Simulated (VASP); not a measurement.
Wanted: the native input for a VASP 6.6.1 run.

* Task: single point
* Functional: PBE
* Potentials or basis: VASP PAW PBE potentials, release 64 (Al, Co)
* Cutoff: 520 eV
* k mesh: 22 × 22 × 22
* Occupations: gaussian, width 0.15 eV
* Spin: no spin polarisation
* Dipole correction: no
* Further INCAR settings: ALGO = Fast; EDIFF = 1e-06; NBANDS = 13

The structure of AlCo lies in POSCAR:

```
AlCo
1.0
    2.9374594817      0.0000000000      0.0000000000
    0.0000000000      2.9374594817      0.0000000000
    0.0000000000      0.0000000000      2.8519024094
Al Co
1 1
Direct
    0.0000000000      0.0000000000      0.0000000000
    0.5000000000      0.5000000000      0.5000000000
```

This cell differs from its parent crystal: strain +0.0300 x Voigt [1, 1, 0, 0, 0, 0].

The input as run:

INCAR

```
SYSTEM = AlCo
ALGO     = Fast           ! electronic algorithm
EDIFF    = 1E-6           ! SCF threshold, eV
ENCUT    = 520            ! plane-wave cutoff, eV
GGA      = PE             ! functional
ISIF     = 2              ! what is computed and relaxed
ISMEAR   = 0              ! smearing method
LASPH    = .True.         ! aspherical terms in the spheres
LCHARG   = .False.        ! write CHGCAR
LREAL    = .False.        ! projectors in reciprocal space
LWAVE    = .False.        ! write WAVECAR
NBANDS   = 13             ! bands
NELM     = 80             ! most SCF steps
PREC     = Accurate       ! precision mode
SIGMA    = 0.15           ! smearing width, eV
```

KPOINTS

```
k-points
0
Gamma
  22 22 22
  0 0 0
```

Potentials or basis: VASP PAW PBE potentials, release 64 (Al, Co).

The run is started by

```sh
$ cat potpaw_PBE.64/Al/POTCAR potpaw_PBE.64/Co/POTCAR > POTCAR
$ mpirun -np 1 vasp_std > vasp.out
```

Results of the run:

```yaml
Pressure: -9.4 GPa
Band_gap_on_the_k_mesh: zero (bands 6 and 7 overlap by 2.64 eV)
```

Caveat: the cell differs from its parent crystal (strain +0.0300 x Voigt [1, 1, 0, 0, 0, 0]); the cell stands under tension; the run has no spin polarisation.

Run time: 3.4 min on 1 thread of AMD EPYC 7R13 Processor (Zen 3) (shared host), peak memory 0.38 GiB.
